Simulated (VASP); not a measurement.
# YSiRh3 (Pm-3m) in VASP: single point with PBE

Aim: the single point of YSiRh3 with PBE.

All numbers are computed with VASP 6.6.1; they aren't measurements. Logs are shortened: lines on timing, memory, paths and dates and some standing lists are left out, and cuts for length are marked.

### 1 The cell of the first run

It takes space group Pm-3m (No. 221, cubic). The conventional cell has a = 4.350 Å, b = 4.350 Å, c = 4.350 Å, α = 90.00°, β = 90.00°, γ = 90.00°. Within 2.9 Å of Rh (site symmetry 4/mmm) lie 2 Si at 2.18 Å. Within 4.0 Å of Y (site symmetry m-3m) lie 12 Rh at 3.08 Å and 8 Si at 3.77 Å. Si (site symmetry m-3m) has 6 Rh at 2.18 Å within 2.9 Å.

### 2 Single point, PBE

POSCAR reads:

```
YSiRh3
1.0
    4.3503210000      0.0000000000      0.0000000000
    0.0000000000      4.3503210000      0.0000000000
    0.0000000000      0.0000000000      4.3503210000
Rh Y Si
3 1 1
Direct
    0.0000000000      0.5000000000      0.5000000000
    0.5000000000      0.0000000000      0.5000000000
    0.5000000000      0.5000000000      0.0000000000
    0.0000000000      0.0000000000      0.0000000000
    0.5000000000      0.5000000000      0.5000000000
```

INCAR.step1 reads:

```
  PREC = Accurate
  ENCUT = 400
  EDIFF = 1E-6
  ISMEAR = -1
  SIGMA = 0.1
  LREAL = F
  LASPH = T
  NELM = 120
  ALGO = Normal
  ISIF = 2
  LWAVE = F
  LCHARG = T
  LMAXMIX = 4
  GGA = PE
  NBANDS = 38
  GGA_COMPAT = F
  NEDOS = 2001
  LORBIT = 11
```

KPOINTS.step1 reads:

```
regular mesh
0
Gamma
  8 8 8
```

INCAR.step2 reads:

```
  PREC = Accurate
  ENCUT = 400
  EDIFF = 1E-6
  ISMEAR = -5
  SIGMA = 0.1
  LREAL = F
  LASPH = T
  NELM = 120
  ALGO = Normal
  ISIF = 2
  LWAVE = F
  LCHARG = F
  LMAXMIX = 4
  GGA = PE
  LORBIT = 10
  NEDOS = 1001
  ICHARG = 11
  GGA_COMPAT = F
```

KPOINTS.step2 reads:

```
regular mesh
0
Gamma
  12 12 12
```

Potentials or basis: VASP PAW PBE potentials, release 64 (Rh_pv, Y_sv, Si).

The run is started by

```sh
cat potpaw_PBE.64/Rh_pv/POTCAR potpaw_PBE.64/Y_sv/POTCAR potpaw_PBE.64/Si/POTCAR > POTCAR
cp INCAR.step1 INCAR
cp KPOINTS.step1 KPOINTS
mpirun -np 1 vasp_std > vasp.out
cp INCAR.step2 INCAR
cp KPOINTS.step2 KPOINTS
mpirun -np 1 vasp_std > vasp.out
```

OUTCAR:

```text
PREC = Accurate
   ENCUT = 400
   EDIFF = 1E-6
   ISMEAR = -5
   LREAL = F
   LASPH = T
   NELM = 120
   ISIF = 2
   GGA = PE
   LORBIT = 10
   ICHARG = 11

 ion  position               nearest neighbor table
   1  0.000  0.500  0.500-   5 2.18   5 2.18   4 3.08   2 3.08   3 3.08   4 3.08   2 3.08   4 3.08
                             4 3.08   2 3.08   3 3.08   3 3.08   3 3.08   2 3.08
   2  0.500  0.000  0.500-   5 2.18   5 2.18   4 3.08   1 3.08   3 3.08   4 3.08   1 3.08   3 3.08
                             3 3.08   3 3.08   1 3.08   4 3.08   4 3.08   1 3.08
   3  0.500  0.500  0.000-   5 2.18   5 2.18   4 3.08   1 3.08   1 3.08   2 3.08   2 3.08   2 3.08
                             4 3.08   2 3.08   1 3.08   4 3.08   1 3.08   4 3.08
   4  0.000  0.000  0.000-   1 3.08   2 3.08   3 3.08   1 3.08   2 3.08   1 3.08   3 3.08   1 3.08
                             2 3.08   3 3.08   2 3.08   3 3.08
   5  0.500  0.500  0.500-   1 2.18   2 2.18   3 2.18   3 2.18   2 2.18   1 2.18

  LATTYP: Found a simple cubic cell.
 ALAT       =     4.3503210000

  Lattice vectors:

 A1 = (   4.3503210000,   0.0000000000,   0.0000000000)
 A2 = (   0.0000000000,   4.3503210000,   0.0000000000)
 A3 = (   0.0000000000,   0.0000000000,   4.3503210000)

Analysis of symmetry for initial positions (statically):
=====================================================================
 Subroutine PRICEL returns:
 Original cell was already a primitive cell.

 Routine SETGRP: Setting up the symmetry group for a
 simple cubic supercell.

 Subroutine GETGRP returns: Found 48 space group operations
 (whereof 48 operations were pure point group operations)
 out of a pool of 48 trial point group operations.

The static configuration has the point symmetry O_h .

Analysis of symmetry for dynamics (positions and initial velocities):
=====================================================================
 Subroutine PRICEL returns:
 Original cell was already a primitive cell.

 Routine SETGRP: Setting up the symmetry group for a
 simple cubic supercell.

 Subroutine GETGRP returns: Found 48 space group operations
 (whereof 48 operations were pure point group operations)
 out of a pool of 48 trial point group operations.

The dynamic configuration has the point symmetry O_h .

 Subroutine INISYM returns: Found 48 space group operations
 (whereof 48 operations are pure point group operations),
 and found     1 'primitive' translations

----------------------------------------------------------------------------------------

                                     Primitive cell

[... 113 lines left out ...]
   ISMEAR =    -5;   SIGMA  =   0.10  broadening in eV -4-tet -1-fermi 0-gaus
   EFERMI_NEDOS =   21; number of points for ismear=-14 and -15
   IALGO  =     38    algorithm
   IMIX   =      4    mixing-type and parameters
     AMIX     =   0.40;   BMIX     =  1.00
     AMIX_MAG =   1.60;   BMIX_MAG =  1.00
  volume/ion in A,a.u.               =      16.47       111.12
  Fermi-wavevector in a.u.,A,eV,Ry     =   1.473230  2.784001 29.530183  2.170407
  Thomas-Fermi vector in A             =   2.588149
   LORBIT       =     10    0 simple, 1 ext, 2 COOP (PROOUT), +10 PAW based schemes
   GGA     = PE    functional components
   LHFCALC =     F    Hartree Fock is set to
   AEXX    =    0.0000 exact exchange contribution
   IVDW    =     0    specifies the selected vdW correction
   LEPSILON=     F    determine dielectric tensor
   LRPA    =     F    only Hartree local field effects (RPA)
 non-spin polarized calculation
 Fermi weights with tetrahedron method with Bloechl corrections
  energy-cutoff  :      400.00
  volume of cell :       82.33
 maximum number of plane-waves:      1518

 number of electron      60.0000096 magnetization

 Free energy of the ion-electron system (eV)
  ---------------------------------------------------
  ext. energy  EPLUGINS =         0.00000000
  ---------------------------------------------------
  free energy    TOTEN  =       -36.63896052 eV

  energy without entropy =      -36.63896052  energy(sigma->0) =      -36.63896052

 E-fermi :   8.6850     XC(G=0): -12.1879

 val. band max:        8.6916999261   @ k =   0.5000   0.5000   0.3333
 cond. band min:       8.7300580655   @ k =   0.0833   0.0833   0.0000
 fundamental gap:      0.0383581394
 Fermi energy:         8.6849694215

 k-point     1 :       0.0000    0.0000    0.0000
  band No.  band energies     occupation
      1     -37.9707      2.00000
      2     -37.9707      2.00000
      3     -37.9707      2.00000
      4     -37.2694      2.00000
      5     -37.2694      2.00000
      6     -37.2694      2.00000
[... 925 lines left out ...]
     35      11.5190      0.00000
     36      12.3805      0.00000

 [... further k-points ...]

------------------------ aborting loop because EDIFF is reached ----------------------------------------

  FORCE on cell =-STRESS in cart. coord.  units (eV):
  Direction    XX          YY          ZZ          XY          YZ          ZX
  --------------------------------------------------------------------------------------
  -------------------------------------------------------------------------------------
  Total        6.1318115      6.1318115      6.1318115      0.0000000      0.0000000     -0.0000000
  in kB      119.3261054    119.3261054    119.3261054      0.0000000      0.0000000     -0.0000000
  external PRESSURE =     119.3261054 kB  Pullay stress =       0.0000000 kB

 VOLUME and BASIS-vectors are now :
 -----------------------------------------------------------------------------
  energy-cutoff  :      400.00
  volume of cell :       82.33
      direct lattice vectors                 reciprocal lattice vectors
     4.350321000  0.000000000  0.000000000     0.229868095  0.000000000  0.000000000
     0.000000000  4.350321000  0.000000000     0.000000000  0.229868095  0.000000000
     0.000000000  0.000000000  4.350321000     0.000000000  0.000000000  0.229868095

 POSITION                                       TOTAL-FORCE (eV/Angst)
 -----------------------------------------------------------------------------------
      0.00000      2.17516      2.17516         0.000000      0.000000      0.000000
      2.17516      0.00000      2.17516         0.000000      0.000000      0.000000
      2.17516      2.17516      0.00000         0.000000      0.000000      0.000000
      0.00000      0.00000      0.00000         0.000000      0.000000      0.000000
      2.17516      2.17516      2.17516         0.000000      0.000000      0.000000
 -----------------------------------------------------------------------------------
    total drift:                                0.000000      0.000000      0.000000

  FREE ENERGIE OF THE ION-ELECTRON SYSTEM (eV)
  ---------------------------------------------------
  free  energy   TOTEN  =       -36.6389605207 eV

  energy  without entropy=      -36.6389605207  energy(sigma->0) =      -36.63896052

 total charge

# of ion       s       p       d       f       tot
--------------------------------------------------
    1        0.359   6.259   7.423   0.000  14.041
    2        0.359   6.259   7.423   0.000  14.041
    3        0.359   6.259   7.423   0.000  14.041
    4        2.229   6.355   0.849   0.048   9.482
    5        0.823   1.046   0.000   0.000   1.869
--------------------------------------------------
tot          4.129  26.179  23.117   0.048  53.474
```

OUTCAR.step1:

```text
PREC = Accurate
   ENCUT = 400
   EDIFF = 1E-6
   ISMEAR = -1
   LREAL = F
   LASPH = T
   NELM = 120
   ISIF = 2
   GGA = PE
[... 1224 lines left out ...]
  ---------------------------------------------------
  free  energy   TOTEN  =       -36.6440507154 eV

  energy  without entropy=      -36.6294659589  energy(sigma->0) =      -36.63675834

 total charge

# of ion       s       p       d       f       tot
--------------------------------------------------
    1        0.359   6.259   7.423   0.000  14.041
    2        0.359   6.259   7.423   0.000  14.041
    3        0.359   6.259   7.423   0.000  14.041
    4        2.229   6.354   0.850   0.048   9.481
    5        0.823   1.047   0.000   0.000   1.870
--------------------------------------------------
tot          4.129  26.180  23.118   0.048  53.475
```

OSZICAR.step1:

```text
N       E                     dE             d eps       ncg     rms          rms(c)
DAV:   1     0.552644455800E+03    0.55264E+03   -0.31276E+04  2772   0.140E+03
DAV:   2    -0.168202055782E+02   -0.56946E+03   -0.55279E+03  2884   0.445E+02
DAV:   3    -0.378681521730E+02   -0.21048E+02   -0.20628E+02  3234   0.847E+01
DAV:   4    -0.385878540640E+02   -0.71970E+00   -0.71779E+00  3804   0.120E+01
DAV:   5    -0.385980935619E+02   -0.10239E-01   -0.10238E-01  3188   0.139E+00    0.339E+01
DAV:   6    -0.368950397550E+02    0.17031E+01   -0.52198E+00  2932   0.134E+01    0.185E+01
DAV:   7    -0.367434274046E+02    0.15161E+00   -0.16655E+00  3712   0.615E+00    0.140E+01
DAV:   8    -0.366535398492E+02    0.89888E-01   -0.58634E-01  3030   0.461E+00    0.454E+00
DAV:   9    -0.366446532204E+02    0.88866E-02   -0.53894E-02  2918   0.125E+00    0.736E-01
DAV:  10    -0.366440081431E+02    0.64508E-03   -0.34699E-03  3358   0.253E-01    0.257E-01
DAV:  11    -0.366440564794E+02   -0.48336E-04   -0.30016E-04  3166   0.912E-02    0.505E-02
DAV:  12    -0.366440513115E+02    0.51679E-05   -0.30884E-05  3594   0.264E-02    0.294E-02
DAV:  13    -0.366440507154E+02    0.59603E-06   -0.40093E-06  2654   0.953E-03
   1 F= -.36644051E+02 E0= -.36636758E+02  d E =-.145848E-01
```

Wall time 2.5 min (1 thread of Intel Xeon 8481C, shared host); peak memory 0.27 GiB.

What came out:

* Valence electrons inside the program's atomic spheres: Rh 14.04; Y 9.48; Si 1.87

Levels at points of the mesh, in eV from the Fermi level:
```csv
k point,band 27,band 28,band 29,band 30,band 31,band 32,band 33,band 34
"(0.00, 0.00, 0.00)",-1.25,-1.25,-0.41,-0.41,-0.41,-0.10,2.65,2.65
"(0.50, 0.00, 0.00)",-1.45,-1.45,-1.05,-0.40,1.18,1.18,2.53,3.41
"(0.50, 0.50, 0.00)",-1.67,-1.52,-1.07,-0.89,0.75,0.75,2.41,2.41
"(0.50, 0.50, 0.50)",-0.39,-0.39,-0.39,0.47,0.47,0.47,1.34,1.34
```
